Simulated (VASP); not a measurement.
# Ba3Au (Pm-3m) in VASP: further runs, part 2 of 2

VASP 6.6.1. Earlier steps stand in the parts before.

## 3. Relaxation of cell and atoms, PBE

This run uses another cell than the first one, of 32.10 Å³/atom.

INCAR

```
  PREC = Accurate
  ENCUT = 600
  EDIFF = 1E-6
  ISMEAR = 0
  SIGMA = 0.1
  LREAL = F
  LASPH = T
  NELM = 60
  ALGO = Normal
  ISIF = 3
  LWAVE = F
  LCHARG = F
  GGA = PE
  IBRION = 2
  NSW = 90
  EDIFFG = -0.04
```

KPOINTS

```
regular mesh
0
Gamma
  4 4 4
```

POSCAR

```
Ba3Au
1.0
    5.0451855902      0.0000000000      0.0000000000
    0.0000000000      5.0451855902      0.0000000000
    0.0000000000      0.0000000000      5.0451855902
Ba Au
3 1
Direct
    0.0000000000      0.5000000000      0.5000000000
    0.5000000000      0.0000000000      0.5000000000
    0.5000000000      0.5000000000      0.0000000000
    0.0000000000      0.0000000000      0.0000000000
```

Potentials or basis: VASP PAW PBE potentials, release 64 (Ba_sv, Au).

On the command line:

```
cat potpaw_PBE.64/Ba_sv/POTCAR potpaw_PBE.64/Au/POTCAR > POTCAR
mpirun -np 1 vasp_std > vasp.out
```

OUTCAR:

```text
PREC = Accurate
   ENCUT = 600
   EDIFF = 1E-6
   ISMEAR = 0
   LREAL = F
   LASPH = T
   NELM = 60
   ISIF = 3
   GGA = PE
   IBRION = 2
   NSW = 90
   EDIFFG = -0.04

 ion  position               nearest neighbor table
   1  0.000  0.500  0.500-   2 3.57   3 3.57   4 3.57   3 3.57   4 3.57   2 3.57   4 3.57   4 3.57
                             2 3.57   3 3.57   3 3.57   2 3.57
   2  0.500  0.000  0.500-   1 3.57   3 3.57   4 3.57   3 3.57   4 3.57   1 3.57   3 3.57   3 3.57
                             1 3.57   4 3.57   4 3.57   1 3.57
   3  0.500  0.500  0.000-   1 3.57   2 3.57   4 3.57   1 3.57   2 3.57   2 3.57   4 3.57   2 3.57
                             1 3.57   4 3.57   1 3.57   4 3.57
   4  0.000  0.000  0.000-   1 3.57   2 3.57   3 3.57   1 3.57   2 3.57   1 3.57   3 3.57   1 3.57
                             2 3.57   3 3.57   2 3.57   3 3.57

  LATTYP: Found a simple cubic cell.
 ALAT       =     5.0451855902

  Lattice vectors:

 A1 = (   5.0451855902,   0.0000000000,   0.0000000000)
 A2 = (   0.0000000000,   5.0451855902,   0.0000000000)
 A3 = (   0.0000000000,   0.0000000000,   5.0451855902)

Analysis of symmetry for initial positions (statically):
=====================================================================
 Subroutine PRICEL returns:
 Original cell was already a primitive cell.

 Routine SETGRP: Setting up the symmetry group for a
 simple cubic supercell.

 Subroutine GETGRP returns: Found 48 space group operations
 (whereof 48 operations were pure point group operations)
[... 141 lines left out ...]
 maximum number of plane-waves:      4337
   NGX = 21   NGY = 21   NGZ = 21

--------------------------------------- Ionic step        1  -------------------------------------------

 number of electron      40.9999998 magnetization

 Free energy of the ion-electron system (eV)
  ---------------------------------------------------
  ext. energy  EPLUGINS =         0.00000000
  ---------------------------------------------------
  free energy    TOTEN  =        -8.37764401 eV

  energy without entropy =       -8.31609184  energy(sigma->0) =       -8.34686792

 E-fermi :   4.6546     XC(G=0):  -9.7657

 val. band max:        4.6472699892   @ k =   0.5000   0.2500   0.2500
 cond. band min:       4.6693506718   @ k =   0.5000   0.0000   0.0000
 fundamental gap:      0.0220806827
 Fermi energy:         4.6546385030

 k-point     1 :       0.0000    0.0000    0.0000
  band No.  band energies     occupation
      1     -24.0157      2.00000
      2     -23.4670      2.00000
      3     -23.4670      2.00000
      4     -10.0146      2.00000
      5     -10.0146      2.00000
      6     -10.0146      2.00000
[... 372 lines left out ...]
--------------------------------------- Ionic step        4  -------------------------------------------

 number of electron      41.0000004 magnetization

 Free energy of the ion-electron system (eV)
  ---------------------------------------------------
  ext. energy  EPLUGINS =         0.00000000
  ---------------------------------------------------
  free energy    TOTEN  =        -9.27047669 eV

  energy without entropy =       -9.25501310  energy(sigma->0) =       -9.26274489

 E-fermi :   2.9316     XC(G=0):  -8.4633

 val. band max:        2.8184554960   @ k =   0.5000   0.5000   0.2500
 cond. band min:       2.9380644501   @ k =   0.5000   0.5000   0.0000
 fundamental gap:      0.1196089542
 Fermi energy:         2.9316136463

 k-point     1 :       0.0000    0.0000    0.0000
  band No.  band energies     occupation
      1     -25.9534      2.00000
      2     -25.7805      2.00000
      3     -25.7805      2.00000
      4     -11.5279      2.00000
      5     -11.5279      2.00000
      6     -11.5279      2.00000
[... 290 lines left out ...]
  FREE ENERGIE OF THE ION-ELECTRON SYSTEM (eV)
  ---------------------------------------------------
  free  energy   TOTEN  =        -9.2704766861 eV

  energy  without entropy=       -9.2550130963  energy(sigma->0) =       -9.26274489

 reached required accuracy - stopping structural energy minimisation
```

Run time: 64 s. Hardware: 1 thread of Intel Xeon 6975P-C (Granite Rapids), shared host; peak memory 0.26 GiB.

Results:

| Property | Result |
| --- | --- |
| Free energy | -9.2705 eV |
| Relaxed volume | 43.94 Å³/atom |
| Relaxed cell | a = 5.602 Å, b = 5.602 Å, c = 5.602 Å, α = 90.00°, β = 90.00°, γ = 90.00° |
| Space group after relaxing (to 0.1 Å) | Pm-3m (No. 221) |
| Energy gained by relaxing | 223.2 meV/atom |
| Ionic steps | 4 |
| Pressure after relaxing | -0.1 GPa |
| Band gap on the k mesh | zero (an odd number of electrons rules out a gap without spin polarisation) |

The path:
```csv
step,energy change (eV),largest force (eV/Å),pressure (GPa),volume (Å³)
1,0.0000,0.0000,7.68,128.42
2,-0.8177,0.0000,1.64,159.18
3,-0.8735,0.0000,-0.67,183.96
4,-0.8928,0.0000,-0.06,175.77
```

Final structure:
```xyz
4
Lattice="5.6017 0.0000 0.0000 0.0000 5.6017 0.0000 0.0000 0.0000 5.6017" Properties=species:S:1:pos:R:3 pbc="T T T"
Ba    0.0000    2.8008    2.8008
Ba    2.8008    0.0000    2.8008
Ba    2.8008    2.8008    0.0000
Au    0.0000    0.0000    0.0000
```

Levels at points of the mesh, in eV from the Fermi level:
```csv
k point,band 18,band 19,band 20,band 21,band 22,band 23
"(0.00, 0.00, 0.00)",-3.53,-1.95,0.15,0.15,0.15,0.27
"(0.50, 0.00, 0.00)",-3.12,-1.60,-0.65,0.28,0.38,0.38
"(0.50, 0.50, 0.00)",-3.00,-0.59,-0.59,0.01,0.34,0.75
"(0.50, 0.50, 0.50)",-3.39,-0.39,-0.39,-0.39,1.20,1.20
```

Caveat: the volume moved by over 15 % at a fixed basis, so the end points are rough; spin-orbit coupling is left out, which moves the levels of the heavy elements.

The gap in the log of VASP goes by the Fermi energy; the results here count the filled bands.